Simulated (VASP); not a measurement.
A run of VASP 6.6.1 is set up as follows.

Contents of INCAR:

```
PREC     = Accurate       # precision mode
ENCUT    = 520            # plane-wave cutoff, eV
EDIFF    = 1E-6           # SCF threshold, eV
ISMEAR   = -1             # smearing method
SIGMA    = 0.01           # smearing width, eV
LREAL    = F              # projectors in reciprocal space
LASPH    = T              # aspherical terms in the spheres
NELM     = 120            # most SCF steps
ALGO     = Normal         # electronic algorithm
ISIF     = 2              # what is computed and relaxed
LWAVE    = F              # write WAVECAR
LCHARG   = F              # write CHGCAR
GGA      = PE             # functional
NBANDS   = 97             # bands
GGA_COMPAT= F
```

The input KPOINTS:

```
Automatic mesh
0
Gamma
  1 1 1
```

POSCAR

```
Hf4Si4O17
1.0
    6.6465279248      0.0000000000      0.0000000000
    0.0000000000      6.6465279248      0.0000000000
    0.0000000000      0.0000000000      6.0147349639
Hf Si O
4 4 17
Direct
   -0.0188262674     -0.0079390418     -0.0146954042
    0.4917082550      0.5061261978      0.4948817056
   -0.0091602519      0.5051516476      0.2467058553
    0.4844930441      0.0004461017      0.7449083033
   -0.0041067929      0.4993062275      0.7456668740
    0.4822624796      0.0026021075      0.2432969462
   -0.0066498164     -0.0056013098      0.4997754952
    0.4910688022      0.5046098603     -0.0054993400
   -0.0073561471      0.8201589983      0.3083460154
    0.4897052683      0.3185758274      0.8144328601
    0.1815010965      0.5292213196      0.5711296154
    0.6613973356     -0.0049219685      0.0544881974
    0.2977913535      0.0008588296      0.0636221512
    0.8127398516      0.4968843117      0.5618962724
    0.0893785876      0.2076203067      0.3809109101
    0.4988965404      0.6859625144      0.8106854548
    0.3059883028      0.5110220239      0.1743217729
    0.8068394264      0.0007253362      0.6763373708
   -0.0223319306      0.6782939836      0.9320879750
    0.4815570074      0.1871308686      0.4260667807
    0.0051297887      0.3119254165      0.9214928145
    0.4921531833      0.8205868026      0.4261650244
    0.1723131029     -0.0303664648      0.6866308735
    0.6726342503      0.5083738122      0.1781478219
    0.8819786197      0.1723467719      0.2772805049
```

Potentials or basis: VASP PAW PBE potentials, release 64 (Hf_pv, Si, O).

The run is started by

```sh
$ cat potpaw_PBE.64/Hf_pv/POTCAR potpaw_PBE.64/Si/POTCAR potpaw_PBE.64/O/POTCAR > POTCAR
$ mpirun -np 1 vasp_gam > vasp.out
```

Question: What does it give for the largest force?

Answer: 0.694 eV/Å.

Question: Predict the pressure.

Answer: 2.7 GPa.

Stress tensor (GPa, compression positive):
```
0.05 0.60 1.87
0.60 2.33 0.27
1.87 0.27 5.78
```

Caveat: the k points lie up to 1.04 Å⁻¹ apart, too coarse for converged energies, forces and pressures.

Run time: the PBE single point behind this (25 atoms in its input) took 56 s of wall time on one MPI rank of Intel Xeon 8481C. The host was shared with other jobs, which can slow a run.
